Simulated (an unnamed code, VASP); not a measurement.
# Bi: VASP beside the unnamed code

The input POSCAR:

```
Bi
1.0
   -4.5083040308      4.5083040308      2.0928144856
    4.5083040308     -4.5083040308      2.0928144856
    4.5083040308      4.5083040308     -2.0928144856
Bi
4
Direct
    0.1456555000      0.3543445000      0.5000000000
    0.8543445000      0.6456555000      0.5000000000
    0.6456555000      0.1456555000      0.7913110000
    0.3543445000      0.8543445000      0.2086890000
```

The input INCAR.step1:

```
SYSTEM = Bi
  PREC = Accurate
  ENCUT = 520
  ISMEAR = -1
  SIGMA = 0.05
  LREAL = .False.
  LASPH = .True.
  NELM = 80
  NBANDS = 38
  GGA = PE
  ALGO = Normal
  EDIFF = 1E-4
  LWAVE = .True.
  LCHARG = .False.
```

INCAR.step2

```
SYSTEM = Bi
  PREC = Accurate
  ENCUT = 520
  EDIFF = 1E-6
  ISMEAR = -1
  SIGMA = 0.05
  LREAL = .False.
  LASPH = .True.
  NELM = 80
  ALGO = Normal
  ISIF = 2
  LWAVE = .False.
  LCHARG = .True.
  METAGGA = R2SCAN
  LMIXTAU = .True.
  LELF = .True.
  LVHAR = .True.
  NBANDS = 38
  ISTART = 1
```

File KPOINTS:

```
Automatic mesh
0
Gamma
  7 7 7
  0 0 0
```

File input.yaml:

```yaml
crystal:
  lattice:
    - [-4.5083040308, 4.5083040308, 2.0928144856]
    - [4.5083040308, -4.5083040308, 2.0928144856]
    - [4.5083040308, 4.5083040308, -2.0928144856]
  atoms:
    - { symbol: Bi, position: [0.1456555, 0.3543445, 0.5] }
    - { symbol: Bi, position: [0.8543445, 0.6456555, 0.5] }
    - { symbol: Bi, position: [0.6456555, 0.1456555, 0.791311] }
    - { symbol: Bi, position: [0.3543445, 0.8543445, 0.208689] }
hamiltonian:
  xc: r2scan
  pseudopotentials: { kind: paw }
kpoints:
  mp_grid: { grid: [7, 7, 7] }
scf:
  occupations: { method: fermi_dirac, width: 0.05 }
output:
  forces: true
  stress: true
  eigenvalues: true
```

Alike in both runs: task single point; functional r2SCAN; k mesh 7 × 7 × 7; occupations fermi-dirac, width 0.05 eV; no spin polarisation.

|  | VASP | unnamed code |
| --- | --- | --- |
| version | VASP 6.6.1 | unnamed code |
| potentials or method | VASP PAW PBE potentials, release 64 (Bi_d) | unnamed-code PAW |
| plane-wave cutoff (eV) | 520 | 500 |
| valence electrons in the cell | 60 | 60 |

The unnamed code gave:

- gap on the k mesh at the Fermi level (eV): none
- pressure (GPa): -2.0
- traceless stress, the component that is largest in VASP (GPa): -0.27
- rms of the force components (eV/Å): 0.093

**Question.** Which values does VASP return?

**Answer.** gap on the k mesh at the Fermi level (eV): none; pressure (GPa): -2.1; traceless stress, the component that is largest in VASP (GPa): -0.27; rms of the force components (eV/Å): 0.092.

VASP's potentials were made for PBE, not for r2SCAN. Atom by atom the forces differ by 0.001 eV/Å (rms over components). A gap of «none» marks a metal or a gap that the smearing closes.

Neither program's run includes spin-orbit coupling.

Cost of the runs:

|  | VASP | unnamed code |
| --- | --- | --- |
| wall time | not given | 9.6 s |
| run on | 1 core | 2 threads |
| processor | Intel Xeon 6975P-C (Granite Rapids) | Intel Xeon Platinum 8488C (Sapphire Rapids) |
| launch command | `mpirun -np 1 vasp_std > vasp.out` | `dft run input.yaml --threads 2 --pin off --max-ram 5632MiB --backend cpu --events-out ev --progress --plain --runs-dir out` |

Each time is that of a single run on a host shared with other jobs, which can slow it. A time includes anything else that the run computed. The unnamed code was a development build.
